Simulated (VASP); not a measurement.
# GeSe: single point with PBE

GeSe:

```
Ge Se
1.0
    11.21945    0.00000    0.00000
     0.00000    3.88431    0.00000
     0.00000    0.00000    4.52294
Ge Se
4 4
Cartesian
  1.4282 0.9711 0.5428
  9.7913 2.9132 3.9802
  4.1815 2.9132 2.8042
  7.0379 0.9711 1.7187
  9.5667 0.9711 2.2564
  1.6528 2.9132 2.2665
  7.2625 2.9132 -0.0051
  3.9570 0.9711 4.5280
```

* Program: VASP 6.6.1
* Task: single point
* Functional: PBE
* Potentials or basis: VASP PAW PBE potentials, release 64 (Ge_d, Se)
* Cutoff: 500 eV
* k mesh: 3 × 7 × 6
* Occupations: fermi-dirac, width 0.01 eV
* Spin: no spin polarisation

* Pressure: 0.0 GPa
* Largest force: 0.014 eV/Å
* Band gap on the k mesh: 0.86 eV (least direct gap 0.97 eV)

Forces on the atoms (eV/Å):
```
Ge  -0.010  0.000 -0.009
Ge   0.010  0.000  0.009
Ge   0.010  0.000 -0.009
Ge  -0.010  0.000  0.009
Se   0.008  0.000 -0.010
Se  -0.008  0.000  0.010
Se  -0.008  0.000 -0.010
Se   0.008  0.000  0.010
```

Levels at points of the mesh, in eV from the valence-band top:
| k point | band 36 | band 37 | band 38 | band 39 | band 40 | band 41 | band 42 | band 43 | band 44 | band 45 |
| --- | --- | --- | --- | --- | --- | --- | --- | --- | --- | --- |
| (0.00, 0.00, 0.00) | -1.75 | -1.33 | -1.01 | -0.72 | -0.11 | 0.86 | 2.64 | 2.66 | 2.67 | 3.03 |
| (0.00, 0.00, 0.50) | -1.44 | -0.88 | -0.88 | -0.37 | -0.37 | 1.33 | 1.33 | 1.98 | 1.98 | 2.46 |

It took 5.1 min on 1 thread of Oxide Virtual Turin-like Processor, on a shared host, peak memory 0.36 GiB.

A k mesh can miss the band edges.
